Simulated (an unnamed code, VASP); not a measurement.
## One calculation of Ta3Se, two programs

File POSCAR:

```
Ta3Se
1.0
    6.0575186223      0.0000000000      0.0000000000
   -3.0287593112      5.2459650108      0.0000000000
    0.0000000000      0.0000000000      4.8620933230
Ta Se
6 2
Direct
    0.8330000000      0.6660000000      0.2500000000
    0.1670000000      0.8330000000      0.7500000000
    0.3340000000      0.1670000000      0.2500000000
    0.1670000000      0.3340000000      0.7500000000
    0.8330000000      0.1670000000      0.2500000000
    0.6660000000      0.8330000000      0.7500000000
    0.3333333333      0.6666666667      0.2500000000
    0.6666666667      0.3333333333      0.7500000000
```

The input INCAR.step1:

```
SYSTEM = Ta3Se
  PREC = Accurate
  ENCUT = 600
  ISMEAR = 0
  SIGMA = 0.1
  LREAL = .FALSE.
  LASPH = .TRUE.
  NELM = 60
  GGA = PE
  ALGO = Normal
  EDIFF = 1E-4
  LWAVE = .TRUE.
  LCHARG = .FALSE.
```

File INCAR.step2:

```
SYSTEM = Ta3Se
  PREC = Accurate
  ENCUT = 600
  EDIFF = 1E-7
  ISMEAR = 0
  SIGMA = 0.1
  LREAL = .FALSE.
  LASPH = .TRUE.
  NELM = 60
  ALGO = Normal
  ISIF = 3
  LWAVE = .FALSE.
  LCHARG = .FALSE.
  METAGGA = R2SCAN
  LMIXTAU = .TRUE.
  IBRION = 2
  NSW = 90
  EDIFFG = -0.04
  ISTART = 1
```

KPOINTS

```
Automatic mesh
0
G
  3 3 4
  0 0 0
```

Input for the unnamed code:

```yaml
crystal:
  lattice:
    - [6.0575186223, 0.0, 0.0]
    - [-3.0287593112, 5.2459650108, 0.0]
    - [0.0, 0.0, 4.862093323]
  atoms:
    - { symbol: Ta, position: [0.833, 0.666, 0.25] }
    - { symbol: Ta, position: [0.167, 0.833, 0.75] }
    - { symbol: Ta, position: [0.334, 0.167, 0.25] }
    - { symbol: Ta, position: [0.167, 0.334, 0.75] }
    - { symbol: Ta, position: [0.833, 0.167, 0.25] }
    - { symbol: Ta, position: [0.666, 0.833, 0.75] }
    - { symbol: Se, position: [0.3333333333, 0.6666666667, 0.25] }
    - { symbol: Se, position: [0.6666666667, 0.3333333333, 0.75] }
basis:
  ecutwfc: 500
kpoints:
  mp_grid: { grid: [3, 3, 4] }
hamiltonian:
  xc: r2scan
scf:
  occupations: { method: gaussian, width: 0.1 }
  lower_state_search: "off"
output:
  forces: true
  stress: true
  eigenvalues: true
relax:
  adjacent_minimum: "off"
  f_tol: 0.04
  max_steps: 70
  cell: { stress_tol: 0.4 }
```

Alike in both runs: task relaxation of cell and atoms; functional r2SCAN; k mesh 3 × 3 × 4; occupations gaussian, width 0.1 eV; no spin polarisation.

|  | VASP | unnamed code |
| --- | --- | --- |
| version | VASP 6.6.1 | unnamed code |
| potentials or method | VASP PAW PBE potentials, release 64 (Ta_pv, Se) | scalar-relativistic, plane waves, PAW |
| plane-wave cutoff (eV) | 600 | 500 |
| valence electrons in the cell | 78 | 110 |

|  | VASP | unnamed code | unnamed code less VASP |
| --- | --- | --- | --- |
| gap on the k mesh at the Fermi level, each at its own relaxed structure (eV) | none | none | - |
| relaxed volume (Å³/atom) | 17.49 | 17.42 | -0.067 |
| relaxed length of the cell vector where the two differ most in proportion (Å) | 5.746 | 5.737 | -0.0087 |

VASP's potentials were made for PBE, not for r2SCAN. A gap of «none» marks a metal or a gap that the smearing closes. VASP's potentials hold 78 valence electrons a cell and the unnamed code's 110, so a difference there can come from the potentials and not from the codes.

The k mesh is coarse, so the values compare programs but aren't converged. Neither program's run includes spin-orbit coupling.

How long it took:

- unnamed code: 143 s of wall time on 1 thread of an Arm Neoverse N1, started by `dft run input.yaml --threads 1 --pin off --max-ram 2560MiB --backend cpu --events-out ev --progress --plain --runs-dir out`.

Each run was timed once on a shared host, so it is rough. The unnamed code's time covers its whole relaxation, of 6 steps. The unnamed code was a development build. These times show the scale of the cost.
